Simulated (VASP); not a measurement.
A run of VASP 6.6.1 is set up as follows.

Contents of INCAR:

```
SYSTEM = Br
  PREC = Accurate
  ENCUT = 520
  EDIFF = 1E-6
  ISMEAR = 0
  SIGMA = 0.15
  LREAL = .False.
  LASPH = .True.
  NELM = 100
  ALGO = Normal
  ISIF = 2
  LWAVE = .False.
  LCHARG = .False.
  GGA = PE
  IVDW = 12
  NBANDS = 10
```

File KPOINTS:

```
Automatic mesh
0
Gamma
  22 22 22
  0 0 0
```

Contents of POSCAR:

```
Br
1.0
   -1.4216501623      1.4216501623      3.3826500000
    1.4216501623     -1.4216501623      3.3826500000
    1.4216501623      1.4216501623     -3.3826500000
Br
1
Direct
    0.0000000000      0.0000000000      0.0000000000
```

Potentials or basis: VASP PAW PBE potentials, release 64 (Br).

Command:

```bash
$ cat potpaw_PBE.64/Br/POTCAR > POTCAR
$ mpirun -np 1 vasp_std > vasp.out
```

Task: What does it give for the pressure?

Result: 0.4 GPa.

Task: Estimate the band gap on the k mesh.

Result: Zero (an odd number of electrons rules out a gap without spin polarisation).

Task: What does it give for the dispersion energy per atom?

Result: -0.268 eV.

Stress tensor (GPa, compression positive):
```
-0.06  0.00  0.00
 0.00 -0.06  0.00
 0.00  0.00  1.16
```

Caveat: an odd number of electrons without spin polarisation forces a metal; a magnetic or distorted state may lie lower.

The PBE+D3(BJ) single point behind this took 3.9 min on one MPI rank of Intel Xeon Platinum 8488C (Sapphire Rapids). The host was shared, so the time is rough.
